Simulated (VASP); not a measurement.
GaAs:

```
Ga As
1.0
     0.00000    2.69589    2.69589
     2.69589    0.00000    2.69589
     2.69589    2.69589    0.00000
Ga As
1 1
Direct
  0.00000 0.00000 0.00000
  0.50000 0.50000 0.50000
```

| Property | Result |
| --- | --- |
| Program | VASP 6.6.1 |
| Task | relaxation of cell and atoms |
| Functional | B3LYP |
| Potentials or basis | VASP PAW PBE potentials, release 64 (Ga_d, As) |
| Cutoff | 600 eV |
| k mesh | 5 × 5 × 5 |
| Occupations | fermi-dirac, width 0.05 eV |
| Spin | no spin polarisation |

At the start: pressure 2.5 GPa; volume 19.59 Å³/atom.

Task: How do energy, volume and symmetry change on relaxing?

Result: Over 3 steps the energy falls by 5.3 meV/atom and the volume is 20.28 Å³/atom (+3.5 %); space group Fm-3m (No. 225, to 0.1 Å) before and after.

The path:
```
step  energy change (eV)  largest force (eV/Å)  pressure (GPa)  volume (Å³)
   1              0.0000                0.0000            2.54        39.19
   2             -0.0098                0.0000           -0.69        40.98
   3             -0.0106                0.0000            0.03        40.56
```

Final structure:
```
Ga As
1.0
     0.00000    2.72712    2.72712
     2.72712    0.00000    2.72712
     2.72712    2.72712    0.00000
Ga As
1 1
Cartesian
  0.0000 0.0000 0.0000
  2.7271 2.7271 2.7271
```

Caveat: the k points lie up to 0.40 Å⁻¹ apart in the final cell, too coarse for converged energies and pressures of a metal; the PAW data sets were made with another functional, which shifts forces and pressure a little.

Time and hardware: the B3LYP cell relaxation behind this (2 atoms in its input) took 53 min of wall time on one MPI rank of Intel Xeon Platinum 8488C (Sapphire Rapids). Launch command: `mpirun -np 1 vasp_std > vasp.out`. The host was shared, so the time is rough.
